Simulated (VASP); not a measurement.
A run of VASP 6.6.1 is set up as follows.

File POSCAR:

```
BeGeSb2
1.0
    4.1745184527      0.0000000000      0.0000000000
    0.0000000000      4.1745184527      0.0000000000
    0.0000000000      0.0000000000      5.8346868276
Be Sb Ge
1 2 1
Direct
    0.0000000000      0.0000000000      0.0000000000
    0.0000000000      0.5000000000      0.2194401828
    0.5000000000      0.0000000000      0.7805598172
    0.5000000000      0.5000000000      0.5000000000
```

INCAR.step1

```
  PREC = Accurate
  ENCUT = 520
  EDIFF = 1E-5
  ISMEAR = -1
  SIGMA = 0.02
  LREAL = False
  LASPH = True
  NELM = 100
  ALGO = Normal
  ISIF = 2
  LWAVE = True
  LCHARG = False
  NBANDS = 21
  GGA = PE
```

INCAR.step2

```
  PREC = Accurate
  ENCUT = 520
  EDIFF = 1E-6
  ISMEAR = -1
  SIGMA = 0.02
  LREAL = False
  LASPH = True
  NELM = 100
  ALGO = Normal
  ISIF = 2
  LWAVE = False
  LCHARG = False
  GGA = PE
  LHFCALC = True
  HFSCREEN = 0.2079
  PRECFOCK = Normal
  NBANDS = 21
  ISTART = 1
```

KPOINTS

```
regular mesh
0
Gamma
  4 4 2
```

Potentials or basis: VASP PAW PBE potentials, release 64 (Be, Sb, Ge_d).

Launch:

```sh
$ cat potpaw_PBE.64/Be/POTCAR potpaw_PBE.64/Sb/POTCAR potpaw_PBE.64/Ge_d/POTCAR > POTCAR
$ cp INCAR.step1 INCAR
$ mpirun -np 1 vasp_std > vasp.out
$ cp INCAR.step2 INCAR
$ mpirun -np 1 vasp_std > vasp.out
```

(1) What does it give for the largest force?

(2) Predict the band gap on the k mesh.

Answers

(1) 0.092 eV/Å.

(2) zero (bands 13 and 14 overlap by 0.14 eV).

Caveat: the k points lie up to 0.54 Å⁻¹ apart; the PAW data sets were made with another functional, which shifts forces and pressure a little; spin-orbit coupling is left out, which moves the levels of the heavy elements.

Cost: the HSE06 single point behind this (4 atoms in its input) took 27 min (wall time) on one MPI rank of Intel Xeon 8259CL. The host was shared, so the time is rough.
